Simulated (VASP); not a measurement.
Here is a VASP 6.6.1 calculation.

The input INCAR:

```
SYSTEM = SiGe2
PREC     = Accurate       ! precision mode
ENCUT    = 520            ! plane-wave cutoff, eV
EDIFF    = 1E-7           ! SCF threshold, eV
ISMEAR   = 0              ! smearing method
SIGMA    = 0.1            ! smearing width, eV
LREAL    = .FALSE.        ! projectors in reciprocal space
LASPH    = .TRUE.         ! aspherical terms in the spheres
NELM     = 80             ! most SCF steps
ALGO     = Normal         ! electronic algorithm
ISIF     = 2              ! what is computed and relaxed
LWAVE    = .FALSE.        ! write WAVECAR
LCHARG   = .TRUE.         ! write CHGCAR
GGA      = PE             ! functional
LELF     = .TRUE.         ! ELF
LVHAR    = .TRUE.       
NBANDS   = 23             ! bands
```

Contents of KPOINTS:

```
Automatic mesh
0
G
  6 6 6
  0 0 0
```

The input POSCAR:

```
SiGe2
1.0
    0.0000000000      3.1071596709      3.1071596709
    3.1071596709      0.0000000000      3.1071596709
    3.1071596709      3.1071596709      0.0000000000
Si Ge
1 2
Direct
    0.0000000000      0.0000000000      0.0000000000
    0.7500000000      0.7500000000      0.7500000000
    0.2500000000      0.2500000000      0.2500000000
```

Potentials or basis: VASP PAW PBE potentials, release 64 (Si, Ge_d).

Command:

```console
$ cat potpaw_PBE.64/Si/POTCAR potpaw_PBE.64/Ge_d/POTCAR > POTCAR
$ mpirun -np 1 vasp_std > vasp.out
```

**Question.** Estimate the band gap on the k mesh.

**Answer.** Zero (bands 16 and 17 overlap by 1.79 eV).

**Question.** Estimate the pressure.

**Answer.** 0.5 GPa.

Run time: the PBE single point behind this (3 atoms in its input) needed 24 s of wall time on one MPI rank of Intel Xeon Platinum 8375C (Ice Lake). The host was shared, so the time is rough.
